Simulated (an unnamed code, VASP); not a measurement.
## Two plane-wave programs on Mg2ZnTe3

Contents of INCAR:

```
SYSTEM = Mg2ZnTe3
ALGO = Normal
EDIFF = 1E-7
ENCUT = 520
GGA = PE
ISIF = 2
ISMEAR = -1
LASPH = .True.
LCHARG = .False.
LREAL = .False.
LWAVE = .False.
NBANDS = 26
NELM = 100
PREC = Accurate
SIGMA = 0.02
```

File KPOINTS:

```
k-points
0
Gamma
  8 8 8
  0 0 0
```

The input POSCAR:

```
Mg2ZnTe3
1.0
   -2.0684353358      2.0684353358      8.8107518081
    2.0684353358     -2.0684353358      8.8107518081
    2.0684353358      2.0684353358     -8.8107518081
Mg Te Zn
2 3 1
Direct
    0.8336734824      0.8336734824      0.0000000000
    0.1663265176      0.1663265176      0.0000000000
    0.6643497590      0.6643497590      0.0000000000
    0.0000000000      0.0000000000      0.0000000000
    0.3356502410      0.3356502410      0.0000000000
    0.5000000000      0.5000000000      0.0000000000
```

Input for the unnamed code:

```yaml
crystal:
  lattice:
    - [-2.0684353358, 2.0684353358, 8.8107518081]
    - [2.0684353358, -2.0684353358, 8.8107518081]
    - [2.0684353358, 2.0684353358, -8.8107518081]
  atoms:
    - { symbol: Mg, position: [0.8336734824, 0.8336734824, 0.0] }
    - { symbol: Te, position: [0.664349759, 0.664349759, 0.0] }
    - { symbol: Mg, position: [0.1663265176, 0.1663265176, 0.0] }
    - { symbol: Te, position: [0.0, 0.0, 0.0] }
    - { symbol: Zn, position: [0.5, 0.5, 0.0] }
    - { symbol: Te, position: [0.335650241, 0.335650241, 0.0] }
kpoints:
  mp_grid: { grid: [8, 8, 8] }
hamiltonian:
  xc: pbe
scf:
  occupations: { method: fermi_dirac, width: 0.02 }
  n_extra_bands: 5
output:
  forces: true
  stress: true
  eigenvalues: true
```

Alike in both runs: task single point; functional PBE; k mesh 8 × 8 × 8; occupations fermi-dirac, width 0.02 eV; no spin polarisation.

|  | VASP | unnamed code |
| --- | --- | --- |
| version | VASP 6.6.1 | unnamed code |
| potentials or method | VASP PAW PBE potentials, release 64 (Mg, Te, Zn) | plane waves, PAW |
| plane-wave cutoff (eV) | 520 | 420 |
| valence electrons in the cell | 34 | 80 |

|  | VASP | unnamed code | unnamed code less VASP |
| --- | --- | --- | --- |
| pressure (GPa) | 1.5 | 1.5 | +0.01 |
| rms of the force components (eV/Å) | 0.005 | 0.005 | -0.0007 |

VASP's potentials hold 34 valence electrons a cell and the unnamed code's 80, so a difference there can come from the potentials and not from the codes.

Spin-orbit coupling is off throughout.

Run times:

|  | unnamed code | VASP |
| --- | --- | --- |
| wall time | 14 s | not given |
| run on | 2 threads | 1 core |
| processor | Arm Neoverse V1 | Intel Xeon Platinum 8259CL (Skylake/Cascade Lake) |
| launch command | `dft run input.yaml --threads 2 --pin off --max-ram 3686MiB --backend cpu --events-out ev --progress --plain --runs-dir out` | `mpirun -np 1 vasp_std > vasp.out` |

Each run was timed once on a shared host, so it is rough. A time includes anything else that the run computed. The unnamed code was a development build.
